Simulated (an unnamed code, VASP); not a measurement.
**Two plane-wave programs on Ge3Te2S**

```
Ge Te S
1.0
    10.14467    0.00000    0.00000
    -5.07234    8.78554    0.00000
     0.00000    0.00000    2.65485
Ge Te S
3 2 1
Direct
  0.50000 0.00000 0.50000
  0.00000 0.50000 0.50000
  0.50000 0.50000 0.50000
  0.33333 0.66667 0.50000
  0.66667 0.33333 0.50000
  0.00000 0.00000 0.50000
```

Alike in both runs: functional PBE; k mesh 3 × 3 × 6; occupations gaussian, width 0.1 eV; no spin polarisation.

The unnamed code relaxed the structure, and its values are those at the end. VASP's run is a single point on that final structure, the one shown.

|  | VASP | unnamed code |
| --- | --- | --- |
| version | VASP 6.6.1 | unnamed code |
| potentials or method | VASP PAW PBE potentials, release 64 (Ge_d, Te, S) | scalar-relativistic, plane waves, PAW |
| plane-wave cutoff (eV) | 520 | 420 |
| valence electrons in the cell | 60 | 80 |

|  | VASP | unnamed code | unnamed code less VASP |
| --- | --- | --- | --- |
| gap on the k mesh at the Fermi level (eV) | none | none | - |
| pressure (GPa) | -0.1 | -0.1 | 0.00 |

A gap of «none» marks a metal or a gap that the smearing closes. VASP's potentials hold 60 valence electrons a cell and the unnamed code's 80, so a difference there can come from the potentials and not from the codes.

The k mesh is coarse, so the values compare programs but aren't converged. Neither program's run includes spin-orbit coupling.

Time and hardware:

- unnamed code: 75 s of wall time on 1 thread of an Intel Xeon at 2.7 GHz, started by `dft run input.yaml --threads 1 --pin off --max-ram 2560MiB --backend cpu --events-out ev --progress --plain --runs-dir out`.

Each time is that of a single run on a host shared with other jobs, which can slow it. The unnamed code's time covers its whole relaxation, of 6 steps. The unnamed code was a development build.
